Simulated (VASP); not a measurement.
# HBr (I4/mmm) in VASP: a series of runs, part 2 of 2

VASP 6.6.1.

## Step 3: Vibrations by perturbation theory, LDA

This run uses another cell than the first one, of 11.05 Å³/atom.

Input file INCAR:

```
  ALGO = Normal
  EDIFF = 1E-8
  ENCUT = 520
  GGA = CA
  IBRION = 8
  ISIF = 2
  ISMEAR = -1
  LASPH = T
  LCHARG = F
  LREAL = F
  LWAVE = F
  NBANDS = 11
  NELM = 60
  NSW = 1
  PREC = Accurate
  SIGMA = 0.15
```

Input file KPOINTS:

```
k-points
0
Gamma
  16 16 16
```

Input file POSCAR:

```
HBr
1.0
    0.0000000000      2.5775453039      2.5775453039
    1.6634684431      0.0000000000      2.5775453039
    1.6634684431      2.5775453039      0.0000000000
H Br
1 1
Direct
    0.0000000000      0.0000000000      0.0000000000
    0.5000000000      0.5000000000      0.5000000000
```

Potentials or basis: VASP PAW LDA potentials, release 64 (H, Br).

The run is started by

```
$ cat potpaw_LDA.64/H/POTCAR potpaw_LDA.64/Br/POTCAR > POTCAR
$ mpirun -np 1 vasp_std > vasp.out
```

OUTCAR:

```text
EDIFF = 1E-8
   ENCUT = 520
   GGA = CA
   IBRION = 8
   ISIF = 2
   ISMEAR = -1
   LASPH = T
   LREAL = F
   NELM = 60
   NSW = 1
   PREC = Accurate

 ion  position               nearest neighbor table
   1  0.000  0.000  0.000-   2 1.66   2 1.66
   2  0.500  0.500  0.500-   1 1.66   1 1.66

  LATTYP: Found a body centered tetragonal cell.
 ALAT       =     3.6451995264
 C/A-ratio  =     0.9126899261

  Lattice vectors:

 A1 = (  -1.6634684431,   0.0000000000,  -2.5775453039)
 A2 = (  -1.6634684431,   0.0000000000,   2.5775453039)
 A3 = (   1.6634684431,   2.5775453039,   0.0000000000)

Analysis of symmetry for initial positions (statically):
=====================================================================
 Subroutine PRICEL returns:
 Original cell was already a primitive cell.

 Routine SETGRP: Setting up the symmetry group for a
 body centered tetragonal supercell.

 Subroutine GETGRP returns: Found 16 space group operations
 (whereof 16 operations were pure point group operations)
 out of a pool of 16 trial point group operations.

The static configuration has the point symmetry D_4h.

Analysis of symmetry for dynamics (positions and initial velocities):
=====================================================================
 Subroutine PRICEL returns:
 Original cell was already a primitive cell.

 Routine SETGRP: Setting up the symmetry group for a
 body centered tetragonal supercell.

 Subroutine GETGRP returns: Found 16 space group operations
 (whereof 16 operations were pure point group operations)
 out of a pool of 16 trial point group operations.

The dynamic configuration has the point symmetry D_4h.

 Subroutine INISYM returns: Found 16 space group operations
 (whereof 16 operations are pure point group operations),
 and found     1 'primitive' translations

----------------------------------------------------------------------------------------

                                     Primitive cell

  volume of cell :      22.1033

  direct lattice vectors                    reciprocal lattice vectors
     0.000000000  2.577545304  2.577545304    -0.300576787  0.193983011  0.193983011
     1.663468443  0.000000000  2.577545304     0.300576787 -0.193983011  0.193983011
     1.663468443  2.577545304  0.000000000     0.300576787  0.193983011 -0.193983011

  length of vectors
     3.645199526  3.067713653  3.067713653     0.406946216  0.406946216  0.406946216

  position of ions in fractional coordinates (direct lattice)
     0.000000000  0.000000000  0.000000000
     0.500000000  0.500000000  0.500000000
[... 465 lines left out ...]
      9      17.4599      0.00000
     10      19.6185      0.00000
     11      21.7795      0.00000

 [... further k-points ...]

------------------------ aborting loop because EDIFF is reached ----------------------------------------

  FORCE on cell =-STRESS in cart. coord.  units (eV):
  Direction    XX          YY          ZZ          XY          YZ          ZX
  --------------------------------------------------------------------------------------
  -------------------------------------------------------------------------------------
  Total        3.4944432      3.4556749      3.4556749      0.0000000      0.0000000      0.0000000
  in kB      253.2977829    250.4876294    250.4876294      0.0000000      0.0000000      0.0000000
  external PRESSURE =     251.4243472 kB  Pullay stress =       0.0000000 kB

 VOLUME and BASIS-vectors are now :
 -----------------------------------------------------------------------------
  energy-cutoff  :      520.00
  volume of cell :       22.10
      direct lattice vectors                 reciprocal lattice vectors
     0.000000000  2.577545304  2.577545304    -0.300576787  0.193983011  0.193983011
     1.663468443  0.000000000  2.577545304     0.300576787 -0.193983011  0.193983011
     1.663468443  2.577545304  0.000000000     0.300576787  0.193983011 -0.193983011

 POSITION                                       TOTAL-FORCE (eV/Angst)
 -----------------------------------------------------------------------------------
      0.00000      0.00000      0.00000        -0.000000     -0.000000      0.000000
      1.66347      2.57755      2.57755         0.000000      0.000000     -0.000000
 -----------------------------------------------------------------------------------
    total drift:                                0.000000      0.000000      0.000000

  FREE ENERGIE OF THE ION-ELECTRON SYSTEM (eV)
  ---------------------------------------------------
  free  energy   TOTEN  =        -4.7833195517 eV

  energy  without entropy=       -4.7508544877  energy(sigma->0) =       -4.76708702

[... ionic steps 2 to 3 ...]

--------------------------------------- Ionic step        4  -------------------------------------------

------------------------ aborting loop because EDIFF is reached ----------------------------------------

--------------------------------------- Ionic step        5  -------------------------------------------

------------------------ aborting loop because EDIFF is reached ----------------------------------------

[... ionic steps 6 to 6 ...]

--------------------------------------- Ionic step        7  -------------------------------------------

------------------------ aborting loop because EDIFF is reached ----------------------------------------

--------------------------------------- Ionic step        8  -------------------------------------------

 Free energy of the ion-electron system (eV)
  ---------------------------------------------------
  ---------------------------------------------------
  free energy    TOTEN  =        -0.11909017 eV

  energy without entropy =       -0.11909017

------------------------ aborting loop because EDIFF is reached ----------------------------------------

 INTERNAL STRAIN TENSOR  FOR ION    2  DIRECTION 2   (eV/Angst):
 -----------------------------------------------------------------------------
     0.03421  0.00000  0.00000
     0.00000 -0.00964  0.00000
     0.00000  0.00000  0.00670

 INTERNAL STRAIN TENSOR FOR ION    2 for displacements in x,y,z  (eV/Angst):
          X           Y           Z          XY          YZ          ZX
  --------------------------------------------------------------------------------
  x     0.00000     0.00000     0.00000     0.00000     0.00000     0.00000
  y     0.00000     0.00000     0.00000     0.00000     0.00000     0.00000
  z     0.00000     0.00000     0.00000     0.00000     0.00000     0.00000

 SECOND DERIVATIVES (NOT SYMMETRIZED)
 ------------------------------------
               1X          1Y          1Z          2X          2Y          2Z
  1X     4.206498    0.000000    0.000000   -4.206498    0.000000    0.000000
  1Y     0.000000    0.450347    0.000000    0.000000   -0.450347    0.000000
  1Z     0.000000    0.000000    0.450347    0.000000    0.000000   -0.450347
  2X    -4.202683    0.000000    0.000000    4.202683    0.000000    0.000000
  2Y     0.000000   -0.445359    0.000000    0.000000    0.445359    0.000000
  2Z     0.000000    0.000000   -0.445359    0.000000    0.000000    0.445359

 Eigenvectors and eigenvalues of the dynamical matrix
 ----------------------------------------------------

   1 f  =    0.006460 THz     0.040590 2PiTHz    0.215487 cm-1     0.026717 meV
             X         Y         Z           dx          dy          dz
      0.000000  0.000000  0.000000    -0.000000   -0.110444    0.005261
      1.663468  2.577545  2.577545    -0.000000   -0.992743    0.047292
[... 21 lines left out ...]
   6 f/i=   32.263342 THz   202.716559 2PiTHz 1076.189261 cm-1   133.430403 meV
             X         Y         Z           dx          dy          dz
      0.000000  0.000000  0.000000    -0.993806   -0.000000    0.000000
      1.663468  2.577545  2.577545     0.111127    0.000000    0.000000

--------------------------------------------------------------------------------------------------------

 ELASTIC MODULI CONTR FROM IONIC RELAXATION (kBar)
 Direction    XX          YY          ZZ          XY          YZ          ZX
 --------------------------------------------------------------------------------
 XX           0.0000      0.0000      0.0000      0.0000      0.0000      0.0000
 YY           0.0000      0.0000      0.0000      0.0000      0.0000      0.0000
 ZZ           0.0000      0.0000      0.0000      0.0000      0.0000      0.0000
 XY           0.0000      0.0000      0.0000      0.0000      0.0000      0.0000
 YZ           0.0000      0.0000      0.0000      0.0000      0.0000      0.0000
 ZX           0.0000      0.0000      0.0000      0.0000      0.0000      0.0000
 --------------------------------------------------------------------------------
```

It took 8.2 min on 1 thread of Intel Xeon Platinum 8259CL at 2.50GHz (Skylake/Cascade Lake), shared host; peak memory 0.53 GiB.

What came out:

| Property | Result |
| --- | --- |
| Highest phonon frequency at Γ, LO-TO splitting left out | 0 cm⁻¹ |
| Most unstable mode | 1076i cm⁻¹ |

Phonon frequencies in cm⁻¹ (negative: imaginary):
```csv
q point,frequencies
"(0.000, 0.000, 0.000)",-1076 -352 -352 0 0 0
```

Caveat: the cell stands under pressure or tension, which shifts response properties; some modes are imaginary.
